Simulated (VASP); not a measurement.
# Li (Im-3m) in VASP: a series of runs

The runs below take Li through relaxation of cell and atoms, single point, with PBEsol.

Program: VASP 6.6.1. These are calculated values, not measurements. Logs are shortened: lines on timing, memory, paths and dates and some standing lists are left out, and cuts for length are marked.

### Step 1. The cell of the first run

The structure is cubic, space group Im-3m (No. 229). Conventional cell: a = 3.428 Å, b = 3.428 Å, c = 3.428 Å, α = 90.00°, β = 90.00°, γ = 90.00°. Within 3.9 Å of Li (site symmetry m-3m) lie 14 Li at 2.97 to 3.43 Å.

### Step 2. Relaxation of cell and atoms, PBEsol

The input, INCAR:

```
PREC     = Accurate       # precision mode
ENCUT    = 750            # plane-wave cutoff, eV
EDIFF    = 1E-7           # SCF threshold, eV
ISMEAR   = -1             # smearing method
SIGMA    = 0.05           # smearing width, eV
LREAL    = False          # projectors in reciprocal space
LASPH    = True           # aspherical terms in the spheres
NELM     = 120            # most SCF steps
ALGO     = Normal         # electronic algorithm
ISIF     = 3              # what is computed and relaxed
LWAVE    = False          # write WAVECAR
LCHARG   = False          # write CHGCAR
GGA      = PS             # functional
IBRION   = 2              # ionic algorithm
NSW      = 80             # ionic steps
EDIFFG   = -0.03          # ionic threshold
GGA_COMPAT= False        
NELMIN   = 4
```

The input, KPOINTS:

```
Automatic mesh
0
Gamma
  7 7 7
```

The input, POSCAR:

```
Li
1.0
    3.4281908988      0.0000000000      0.0000000000
    0.0000000000      3.4281908988      0.0000000000
    0.0000000000      0.0000000000      3.4281908988
Li
2
Direct
    0.0000000000      0.0000000000      0.0000000000
    0.5000000000      0.5000000000      0.5000000000
```

Potentials or basis: VASP PAW PBE potentials, release 64 (Li_sv).

Started as:

```bash
$ cat potpaw_PBE.64/Li_sv/POTCAR > POTCAR
$ mpirun -np 1 vasp_std > vasp.out
```

OUTCAR:

```text
PREC = Accurate
   ENCUT = 750
   EDIFF = 1E-7
   ISMEAR = -1
   LREAL = False
   LASPH = True
   NELM = 120
   ISIF = 3
   GGA = PS
   IBRION = 2
   NSW = 80
   EDIFFG = -0.03
   NELMIN = 4

 ion  position               nearest neighbor table
   1  0.000  0.000  0.000-
   2  0.500  0.500  0.500-

  LATTYP: Found a simple cubic cell.
 ALAT       =     3.4281908988

  Lattice vectors:

 A1 = (   3.4281908988,   0.0000000000,   0.0000000000)
 A2 = (   0.0000000000,   3.4281908988,   0.0000000000)
 A3 = (   0.0000000000,   0.0000000000,   3.4281908988)

Analysis of symmetry for initial positions (statically):
=====================================================================
 Subroutine PRICEL returns following result:

  LATTYP: Found a body centered cubic cell.
 ALAT       =     3.4281908988

  Lattice vectors:

 A1 = (   1.7140954494,   1.7140954494,  -1.7140954494)
 A2 = (  -1.7140954494,   1.7140954494,   1.7140954494)
 A3 = (   1.7140954494,  -1.7140954494,   1.7140954494)

   2 primitive cells build up your supercell.

 Routine SETGRP: Setting up the symmetry group for a
 simple cubic supercell.

 Subroutine GETGRP returns: Found 48 space group operations
 (whereof 48 operations were pure point group operations)
 out of a pool of 48 trial point group operations.

The static configuration has the point symmetry O_h .

Analysis of symmetry for dynamics (positions and initial velocities):
=====================================================================
 Subroutine PRICEL returns following result:

  LATTYP: Found a body centered cubic cell.
 ALAT       =     3.4281908988

  Lattice vectors:

 A1 = (   1.7140954494,   1.7140954494,  -1.7140954494)
 A2 = (  -1.7140954494,   1.7140954494,   1.7140954494)
 A3 = (   1.7140954494,  -1.7140954494,   1.7140954494)

   2 primitive cells build up your supercell.

 Routine SETGRP: Setting up the symmetry group for a
 simple cubic supercell.

 Subroutine GETGRP returns: Found 48 space group operations
 (whereof 48 operations were pure point group operations)
 out of a pool of 48 trial point group operations.

The dynamic configuration has the point symmetry O_h .

 Subroutine INISYM returns: Found 48 space group operations
 (whereof 48 operations are pure point group operations),
 and found     2 'primitive' translations

----------------------------------------------------------------------------------------

                                     Primitive cell

  volume of cell :      20.1449

  direct lattice vectors                    reciprocal lattice vectors
     1.714095449  1.714095449 -1.714095449     0.291699042  0.291699042  0.000000000
    -1.714095449  1.714095449  1.714095449    -0.000000000  0.291699042  0.291699042
     1.714095449 -1.714095449  1.714095449     0.291699042  0.000000000  0.291699042

  length of vectors
     2.968900407  2.968900407  2.968900407     0.412524741  0.412524741  0.412524741

  position of ions in fractional coordinates (direct lattice)
     0.000000000  0.000000000  0.000000000

  ion indices of the primitive-cell ions
   primitive index   ion index
                 1           1

----------------------------------------------------------------------------------------

 KPOINTS: Automatic mesh

Automatic generation of k-mesh.
 Grid dimensions read from file:
 generate k-points for:    7    7    7

 Generating k-lattice:

  Cartesian coordinates                     Fractional coordinates (reciprocal lattice)
     0.041671292  0.000000000  0.000000000     0.142857143  0.000000000  0.000000000
     0.000000000  0.041671292  0.000000000     0.000000000  0.142857143  0.000000000
     0.000000000  0.000000000  0.041671292     0.000000000  0.000000000  0.142857143

  Length of vectors
     0.041671292  0.041671292  0.041671292

  Shift w.r.t. Gamma in fractional coordinates (k-lattice)
     0.000000000  0.000000000  0.000000000

 Subroutine IBZKPT returns following result:
 ===========================================

 Found     20 irreducible k-points:

 Following reciprocal coordinates:
            Coordinates               Weight
  0.000000  0.000000  0.000000      1.000000
  0.142857  0.000000  0.000000      6.000000
  0.285714  0.000000  0.000000      6.000000
  0.428571  0.000000  0.000000      6.000000
  0.142857  0.142857  0.000000     12.000000
  0.285714  0.142857  0.000000     24.000000
[... 12 lines left out ...]
  0.428571  0.428571  0.285714     24.000000
  0.428571  0.428571  0.428571      8.000000
   k-points           NKPTS =     20   k-points in BZ     NKDIM =     20   number of bands    NBANDS=      7
   number of dos      NEDOS =    301   number of ions     NIONS =      2
   total plane-waves  NPLWV =  32768
   dimension x,y,z NGX =    32 NGY =   32 NGZ =   32
   dimension x,y,z NGXF=    64 NGYF=   64 NGZF=   64
   ions per type =               2
   NGX,Y,Z   is equivalent  to a cutoff of  15.52, 15.52, 15.52 a.u.
   NGXF,Y,Z  is equivalent  to a cutoff of  31.04, 31.04, 31.04 a.u.
 SYSTEM =  unknown system
   PREC   = accura    normal or accurate (medium, high low for compatibility)
   ISTART =      0    job   : 0-new  1-cont  2-samecut
   ICHARG =      2    charge: 1-file 2-atom 10-const
   ISPIN  =      1    spin polarized calculation?
   LNONCOLLINEAR =      F non collinear calculations
   LSORBIT =      F    spin-orbit coupling
   LASPH  =      T    aspherical Exc in radial PAW
   ENCUT  =  750.0 eV  55.12 Ry    7.42 a.u.   7.66  7.66  7.66*2*pi/ulx,y,z
   NELM   =    120;   NELMIN=  4; NELMDL= -5     # of ELM steps
   EDIFF  = 0.1E-06   stopping-criterion for ELM
   LREAL  =      F    real-space projection
   EDIFFG = -.3E-01   stopping-criterion for IOM
   NSW    =     80    number of steps for IOM
   IBRION =      2    ionic relax: 0-MD 1-quasi-New 2-CG
   NFREE  =      1    steps in history (QN), initial steepest desc. (CG)
   ISIF   =      3    stress and relaxation
   ISYM   =      2    0-nonsym 1-usesym 2-fastsym
   POTIM  = 0.5000    time-step for ionic-motion
   TEBEG  =    0.0;   TEEND  =   0.0 temperature during run
   PSTRESS=    0.0 pullay stress
   NELECT =       6.0000    total number of electrons
   NUPDOWN=      -1.0000    fix difference up-down
   EMIN   =  10.00;   EMAX   =-10.00  energy-range for DOS
   EFERMI =   0.00;   METHOD = LEGACY
   ISMEAR =    -1;   SIGMA  =   0.05  broadening in eV -4-tet -1-fermi 0-gaus
   EFERMI_NEDOS =   21; number of points for ismear=-14 and -15
   IALGO  =     38    algorithm
   IMIX   =      4    mixing-type and parameters
     AMIX     =   0.40;   BMIX     =  1.00
     AMIX_MAG =   1.60;   BMIX_MAG =  1.00
  volume/ion in A,a.u.               =      20.14       135.94
  Fermi-wavevector in a.u.,A,eV,Ry     =   0.867748  1.639806 10.245003  0.752986
  Thomas-Fermi vector in A             =   1.986327
   LORBIT       =      0    0 simple, 1 ext, 2 COOP (PROOUT), +10 PAW based schemes
   GGA     = PS    functional components
   LHFCALC =     F    Hartree Fock is set to
   AEXX    =    0.0000 exact exchange contribution
   IVDW    =     0    specifies the selected vdW correction
   LEPSILON=     F    determine dielectric tensor
   LRPA    =     F    only Hartree local field effects (RPA)
 conjugate gradient relaxation of ions
 non-spin polarized calculation
  energy-cutoff  :      750.00
  volume of cell :       40.29
 maximum number of plane-waves:      1891
 NGX is ok and might be reduce to    32

 number of electron       6.0000007 magnetization

 Free energy of the ion-electron system (eV)
  ---------------------------------------------------
  ext. energy  EPLUGINS =         0.00000000
  ---------------------------------------------------
  free energy    TOTEN  =        -3.92041203 eV

  energy without entropy =       -3.90912410  energy(sigma->0) =       -3.91476807

 E-fermi :   0.6038     XC(G=0):  -7.0329

 val. band max:        0.5935509914   @ k =   0.4286   0.4286   0.1429
 cond. band min:       0.8306161577   @ k =   0.4286   0.2857   0.0000
 fundamental gap:      0.2370651663
 Fermi energy:         0.6037930016

 k-point     1 :       0.0000    0.0000    0.0000
  band No.  band energies     occupation
      1     -45.2490      2.00000
      2     -45.2137      2.00000
      3      -2.9319      2.00000
      4       6.1907      0.00000
      5       6.1907      0.00000
      6       6.1907      0.00000
      7       8.4364      0.00000

 k-point     2 :       0.1429    0.0000    0.0000
  band No.  band energies     occupation
      1     -45.2469      2.00000
      2     -45.2151      2.00000
      3      -2.7376      2.00000
      4       4.3240      0.00000
      5       6.4415      0.00000
      6       6.4415      0.00000
      7       8.6974      0.00000

 k-point     3 :       0.2857    0.0000    0.0000
  band No.  band energies     occupation
      1     -45.2413      2.00000
      2     -45.2193      2.00000
      3      -2.1512      2.00000
      4       2.0886      0.00000
      5       7.1911      0.00000
      6       7.1911      0.00000
      7       9.4803      0.00000

 k-point     4 :       0.4286    0.0000    0.0000
  band No.  band energies     occupation
      1     -45.2337      2.00000
      2     -45.2258      2.00000
      3      -1.1608      2.00000
      4       0.2492      1.99834
      5       8.4290      0.00000
      6       8.4290      0.00000
      7      10.1270      0.00000

 k-point     5 :       0.1429    0.1429    0.0000
  band No.  band energies     occupation
      1     -45.2450      2.00000
      2     -45.2164      2.00000
      3      -2.5437      2.00000
      4       4.0300      0.00000
      5       5.2490      0.00000
      6       6.6913      0.00000
      7      10.0559      0.00000

 k-point     6 :       0.2857    0.1429    0.0000
  band No.  band energies     occupation
      1     -45.2399      2.00000
      2     -45.2201      2.00000
      3      -1.9593      2.00000
      4       2.1950      0.00000
      5       5.6367      0.00000
      6       7.4370      0.00000
      7      10.5372      0.00000

 k-point     7 :       0.4286    0.1429    0.0000
  band No.  band energies     occupation
      1     -45.2330      2.00000
      2     -45.2259      2.00000
      3      -0.9756      2.00000
      4       0.4152      1.95499
      5       6.8125      0.00000
      6       8.4730      0.00000
      7       8.6648      0.00000
[... 81 lines left out ...]
 k-point    16 :       0.4286    0.4286    0.1429
  band No.  band energies     occupation
      1     -45.2286      2.00000
      2     -45.2270      2.00000
      3       0.5936      1.10206
      4       1.2717      0.00000
      5       3.9537      0.00000
      6       4.7257      0.00000
      7       9.1500      0.00000

 k-point    17 :       0.2857    0.2857    0.2857
  band No.  band energies     occupation
      1     -45.2325      2.00000
      2     -45.2240      2.00000
      3      -0.6026      2.00000
      4       3.0605      0.00000
      5       3.0605      0.00000
      6       6.8504      0.00000
      7       8.4065      0.00000

 k-point    18 :       0.4286    0.2857    0.2857
  band No.  band energies     occupation
      1     -45.2292      2.00000
      2     -45.2262      2.00000
      3       0.3556      1.98613
      4       1.6356      0.00000
      5       4.3426      0.00000
      6       6.1299      0.00000
      7       7.2159      0.00000

 k-point    19 :       0.4286    0.4286    0.2857
  band No.  band energies     occupation
      1     -45.2277      2.00000
      2     -45.2266      2.00000
      3       1.2577      0.00000
      4       2.0443      0.00000
      5       3.8487      0.00000
      6       4.8707      0.00000
      7       7.1464      0.00000

 k-point    20 :       0.4286    0.4286    0.4286
  band No.  band energies     occupation
      1     -45.2268      2.00000
      2     -45.2264      2.00000
      3       2.2756      0.00000
      4       3.3299      0.00000
      5       3.3299      0.00000
      6       5.1239      0.00000
      7       5.1239      0.00000

------------------------ aborting loop because EDIFF is reached ----------------------------------------

  FORCE on cell =-STRESS in cart. coord.  units (eV):
  Direction    XX          YY          ZZ          XY          YZ          ZX
  --------------------------------------------------------------------------------------
  -------------------------------------------------------------------------------------
  Total        0.0027434      0.0027434      0.0027434     -0.0000000     -0.0000000      0.0000000
  in kB        0.1090967      0.1090967      0.1090967     -0.0000000     -0.0000000      0.0000000
  external PRESSURE =       0.1090967 kB  Pullay stress =       0.0000000 kB

 VOLUME and BASIS-vectors are now :
 -----------------------------------------------------------------------------
  energy-cutoff  :      750.00
  volume of cell :       40.29
      direct lattice vectors                 reciprocal lattice vectors
     3.428190899  0.000000000  0.000000000     0.291699042  0.000000000  0.000000000
     0.000000000  3.428190899  0.000000000     0.000000000  0.291699042  0.000000000
     0.000000000  0.000000000  3.428190899     0.000000000  0.000000000  0.291699042

 POSITION                                       TOTAL-FORCE (eV/Angst)
 -----------------------------------------------------------------------------------
      0.00000      0.00000      0.00000        -0.000000     -0.000000     -0.000000
      1.71410      1.71410      1.71410         0.000000      0.000000      0.000000
 -----------------------------------------------------------------------------------
    total drift:                                0.000000      0.000000     -0.000000

  FREE ENERGIE OF THE ION-ELECTRON SYSTEM (eV)
  ---------------------------------------------------
  free  energy   TOTEN  =        -3.9204120294 eV

  energy  without entropy=       -3.9091241037  energy(sigma->0) =       -3.91476807

 reached required accuracy - stopping structural energy minimisation
```

Run time: 5.4 s. Hardware: 1 thread of Intel Xeon 8481C, shared host; peak memory 0.16 GiB.

Results:

| Item | Value |
| --- | --- |
| Free energy | -3.9204 eV |
| Pressure after relaxing | 0.0 GPa |
| Band gap on the k mesh | zero (bands 3 and 4 overlap by 2.03 eV) |

Final structure:
```cif
data_structure
_symmetry_space_group_name_H-M 'P 1'
_symmetry_Int_Tables_number 1
_cell_length_a 3.4282
_cell_length_b 3.4282
_cell_length_c 3.4282
_cell_angle_alpha 90.000
_cell_angle_beta 90.000
_cell_angle_gamma 90.000
_cell_volume 40.29
loop_
_atom_site_label
_atom_site_type_symbol
_atom_site_fract_x
_atom_site_fract_y
_atom_site_fract_z
_atom_site_occupancy
Li1 Li 0.00000 0.00000 0.00000 1
Li2 Li 0.50000 0.50000 0.50000 1
```

Caveat: the relaxation stopped at its first step, so nothing moved; the PAW data sets were made with another functional, which shifts forces and pressure a little.

(Part 1 of 2 ends here.)

The gap in the log of VASP goes by the Fermi energy; the results here count the filled bands.